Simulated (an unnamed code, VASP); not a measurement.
# ScHg: VASP beside the unnamed code

```
CELL_PARAMETERS angstrom
3.48000 0.00000 0.00000
0.00000 3.48000 0.00000
0.00000 0.00000 3.41040
ATOMIC_POSITIONS crystal
Sc 0.50000 0.50000 0.50000
Hg 0.00000 0.00000 0.00000
```

Change from the starting cell: strain -0.0200 x Voigt [0, 0, 1, 0, 0, 0], atoms carried along.

Alike in both runs: task single point; functional LDA; k mesh 14 × 14 × 14; occupations gaussian, width 0.15 eV; no spin polarisation.

|  | VASP | unnamed code |
| --- | --- | --- |
| version | VASP 6.6.1 | unnamed code |
| potentials or method | VASP PAW LDA potentials, release 64 (Sc_sv, Hg) | scalar-relativistic, plane waves, PAW |
| plane-wave cutoff (eV) | 520 | 420 |
| valence electrons in the cell | 23 | 31 |

```tsv
	VASP	unnamed code	unnamed code less VASP
gap on the k mesh at the Fermi level (eV)	none	none	-
pressure (GPa)	-1.9	-2.4	-0.51
traceless stress, the component that is largest in VASP (GPa)	0.42	0.42	-0.006
```

LDA's correlation is that of Perdew and Zunger in VASP and of Perdew and Wang (1992) in the unnamed code. A gap of «none» marks a metal or a gap that the smearing closes. VASP's potentials hold 23 valence electrons a cell and the unnamed code's 31, so a difference there can come from the potentials and not from the codes.

Spin-orbit coupling is off throughout.

Cost of the runs:

|  | VASP | unnamed code |
| --- | --- | --- |
| wall time | not given | 10 s |
| run on | 1 core | 1 thread |
| processor | Intel Xeon 6975P-C (Granite Rapids) | not recorded |
| launch command | `mpirun -np 1 vasp_std > vasp.out` | `dft run input.yaml --threads 1 --pin off --max-ram 1228MiB --backend cpu --events-out ev --progress --plain --runs-dir out` |

Each time is that of a single run on a shared host, so it is rough. A run may also have computed things that aren't shown. The unnamed code was a development build. These times show the scale of the cost.
